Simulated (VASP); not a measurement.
# BiTe3 (Fm-3m) in VASP: a series of runs, part 2 of 2

VASP 6.6.1. Earlier steps stand in the parts before.

## Step 3: Single point, PBE

This run uses another cell than the first one, of 29.89 Å³/atom.

INCAR

```
PREC     = Accurate       # precision mode
ENCUT    = 500            # plane-wave cutoff, eV
EDIFF    = 1E-6           # SCF threshold, eV
ISMEAR   = 0              # smearing method
SIGMA    = 0.2            # smearing width, eV
LREAL    = False          # projectors in reciprocal space
LASPH    = True           # aspherical terms in the spheres
NELM     = 120            # most SCF steps
ALGO     = Normal         # electronic algorithm
ISIF     = 2              # what is computed and relaxed
LWAVE    = False          # write WAVECAR
LCHARG   = False          # write CHGCAR
GGA      = PE             # functional
NBANDS   = 24             # bands
GGA_COMPAT= False
```

KPOINTS

```
regular mesh
0
Gamma
  4 4 4
```

POSCAR

```
BiTe3
1.0
    0.0000000000      3.9102060341      3.9102060341
    3.9102060341      0.0000000000      3.9102060341
    3.9102060341      3.9102060341      0.0000000000
Bi Te
1 3
Direct
    0.5000000000      0.5000000000      0.5000000000
    0.2500000000      0.2500000000      0.2500000000
    0.7500000000      0.7500000000      0.7500000000
    0.0000000000      0.0000000000      0.0000000000
```

Potentials or basis: VASP PAW PBE potentials, release 64 (Bi_d, Te).

The run is started by

```bash
$ cat potpaw_PBE.64/Bi_d/POTCAR potpaw_PBE.64/Te/POTCAR > POTCAR
$ mpirun -np 1 vasp_std > vasp.out
```

OUTCAR:

```text
PREC = Accurate
   ENCUT = 500
   EDIFF = 1E-6
   ISMEAR = 0
   LREAL = False
   LASPH = True
   NELM = 120
   ISIF = 2
   GGA = PE

 ion  position               nearest neighbor table
   1  0.500  0.500  0.500-   2 3.39   2 3.39   2 3.39   2 3.39   3 3.39   3 3.39   3 3.39   3 3.39

   2  0.250  0.250  0.250-   4 3.39   4 3.39   4 3.39   1 3.39   4 3.39   1 3.39   1 3.39   1 3.39

   3  0.750  0.750  0.750-   1 3.39   1 3.39   1 3.39   1 3.39   4 3.39   4 3.39   4 3.39   4 3.39

   4  0.000  0.000  0.000-   3 3.39   3 3.39   3 3.39   2 3.39   3 3.39   2 3.39   2 3.39   2 3.39

  LATTYP: Found a face centered cubic cell.
 ALAT       =     7.8204120682

  Lattice vectors:

 A1 = (   0.0000000000,   3.9102060341,   3.9102060341)
 A2 = (   3.9102060341,   0.0000000000,   3.9102060341)
 A3 = (   3.9102060341,   3.9102060341,   0.0000000000)

Analysis of symmetry for initial positions (statically):
=====================================================================
 Subroutine PRICEL returns:
 Original cell was already a primitive cell.

 Routine SETGRP: Setting up the symmetry group for a
 face centered cubic supercell.

 Subroutine GETGRP returns: Found 48 space group operations
 (whereof 48 operations were pure point group operations)
 out of a pool of 48 trial point group operations.

The static configuration has the point symmetry O_h .

Analysis of symmetry for dynamics (positions and initial velocities):
=====================================================================
 Subroutine PRICEL returns:
 Original cell was already a primitive cell.

 Routine SETGRP: Setting up the symmetry group for a
 face centered cubic supercell.

 Subroutine GETGRP returns: Found 48 space group operations
 (whereof 48 operations were pure point group operations)
 out of a pool of 48 trial point group operations.
[... 103 lines left out ...]
   ISMEAR =     0;   SIGMA  =   0.20  broadening in eV -4-tet -1-fermi 0-gaus
   EFERMI_NEDOS =   21; number of points for ismear=-14 and -15
   IALGO  =     38    algorithm
   IMIX   =      4    mixing-type and parameters
     AMIX     =   0.40;   BMIX     =  1.00
     AMIX_MAG =   1.60;   BMIX_MAG =  1.00
  volume/ion in A,a.u.               =      29.89       201.73
  Fermi-wavevector in a.u.,A,eV,Ry     =   1.065867  2.014197 15.457215  1.136073
  Thomas-Fermi vector in A             =   2.201433
   LORBIT       =      0    0 simple, 1 ext, 2 COOP (PROOUT), +10 PAW based schemes
   GGA     = PE    functional components
   LHFCALC =     F    Hartree Fock is set to
   AEXX    =    0.0000 exact exchange contribution
   IVDW    =     0    specifies the selected vdW correction
   LEPSILON=     F    determine dielectric tensor
   LRPA    =     F    only Hartree local field effects (RPA)
 non-spin polarized calculation
 Gauss-broadening in eV      SIGMA  =   0.20
  energy-cutoff  :      500.00
  volume of cell :      119.57
 maximum number of plane-waves:      3071
   NGX = 21   NGY = 21   NGZ = 21

 number of electron      33.0000007 magnetization

 Free energy of the ion-electron system (eV)
  ---------------------------------------------------
  ext. energy  EPLUGINS =         0.00000000
  ---------------------------------------------------
  free energy    TOTEN  =       -12.50170236 eV

  energy without entropy =      -12.39386423  energy(sigma->0) =      -12.44778330

 E-fermi :   7.5850     XC(G=0): -10.0083

 val. band max:        7.5737830243   @ k =   0.2500   0.0000   0.0000
 cond. band min:       7.6759528985   @ k =  -0.2500   0.5000   0.2500
 fundamental gap:      0.1021698742
 Fermi energy:         7.5850404706

 k-point     1 :       0.0000    0.0000    0.0000
  band No.  band energies     occupation
      1     -15.7043      2.00000
      2     -15.7043      2.00000
      3     -15.7039      2.00000
      4     -15.7039      2.00000
      5     -15.7039      2.00000
      6      -6.0490      2.00000
[... 205 lines left out ...]
     23      14.0805      0.00000
     24      14.2470      0.00000

------------------------ aborting loop because EDIFF is reached ----------------------------------------

  FORCE on cell =-STRESS in cart. coord.  units (eV):
  Direction    XX          YY          ZZ          XY          YZ          ZX
  --------------------------------------------------------------------------------------
  -------------------------------------------------------------------------------------
  Total       -0.5231275     -0.5231275     -0.5231275     -0.0000000     -0.0000000      0.0000000
  in kB       -7.0095348     -7.0095348     -7.0095348     -0.0000000     -0.0000000      0.0000000
  external PRESSURE =      -7.0095348 kB  Pullay stress =       0.0000000 kB

 VOLUME and BASIS-vectors are now :
 -----------------------------------------------------------------------------
  energy-cutoff  :      500.00
  volume of cell :      119.57
      direct lattice vectors                 reciprocal lattice vectors
     0.000000000  3.910206034  3.910206034    -0.127870500  0.127870500  0.127870500
     3.910206034  0.000000000  3.910206034     0.127870500 -0.127870500  0.127870500
     3.910206034  3.910206034  0.000000000     0.127870500  0.127870500 -0.127870500

 POSITION                                       TOTAL-FORCE (eV/Angst)
 -----------------------------------------------------------------------------------
      3.91021      3.91021      3.91021         0.000000      0.000000     -0.000000
      1.95510      1.95510      1.95510         0.000000     -0.000000      0.000000
      5.86531      5.86531      5.86531        -0.000000     -0.000000     -0.000000
      0.00000      0.00000      0.00000         0.000000      0.000000     -0.000000
 -----------------------------------------------------------------------------------
    total drift:                               -0.000000     -0.000000      0.000000

  FREE ENERGIE OF THE ION-ELECTRON SYSTEM (eV)
  ---------------------------------------------------
  free  energy   TOTEN  =       -12.5017023635 eV

  energy  without entropy=      -12.3938642267  energy(sigma->0) =      -12.44778330
```

OSZICAR:

```text
N       E                     dE             d eps       ncg     rms          rms(c)
DAV:   1     0.238952812212E+03    0.23895E+03   -0.13504E+04   384   0.119E+03
DAV:   2     0.801656815581E+01   -0.23094E+03   -0.22109E+03   432   0.302E+02
DAV:   3    -0.119576925946E+02   -0.19974E+02   -0.18870E+02   464   0.928E+01
DAV:   4    -0.125787529454E+02   -0.62106E+00   -0.61846E+00   488   0.184E+01
DAV:   5    -0.126014699294E+02   -0.22717E-01   -0.22716E-01   560   0.332E+00    0.959E+00
DAV:   6    -0.124978736931E+02    0.10360E+00   -0.18926E-01   496   0.323E+00    0.590E+00
DAV:   7    -0.125015935469E+02   -0.37199E-02   -0.58248E-02   488   0.116E+00    0.167E+00
DAV:   8    -0.125015874061E+02    0.61408E-05   -0.47765E-03   520   0.548E-01    0.162E-01
DAV:   9    -0.125016919601E+02   -0.10455E-03   -0.55872E-04   480   0.132E-01    0.117E-01
DAV:  10    -0.125017062120E+02   -0.14252E-04   -0.28867E-05   560   0.344E-02    0.569E-02
DAV:  11    -0.125017035214E+02    0.26906E-05   -0.13636E-05   504   0.219E-02    0.532E-03
DAV:  12    -0.125017024524E+02    0.10690E-05   -0.48743E-07   352   0.495E-03    0.669E-03
DAV:  13    -0.125017023635E+02    0.88849E-07   -0.14529E-07   312   0.359E-03
   1 F= -.12501702E+02 E0= -.12447783E+02  d E =-.107838E+00
```

It took 51 s on 1 thread of Intel Xeon 8481C, shared host; peak memory 0.24 GiB.

Results:

| Property | Result |
| --- | --- |
| Free energy | -12.5017 eV |
| Pressure | -0.7 GPa |
| Band gap on the k mesh | zero (an odd number of electrons rules out a gap without spin polarisation) |

Caveat: spin-orbit coupling is left out, which moves the levels of the heavy elements; an odd number of electrons without spin polarisation forces a metal; a magnetic or distorted state may lie lower.

The gap in the log of VASP goes by the Fermi energy; the results here count the filled bands.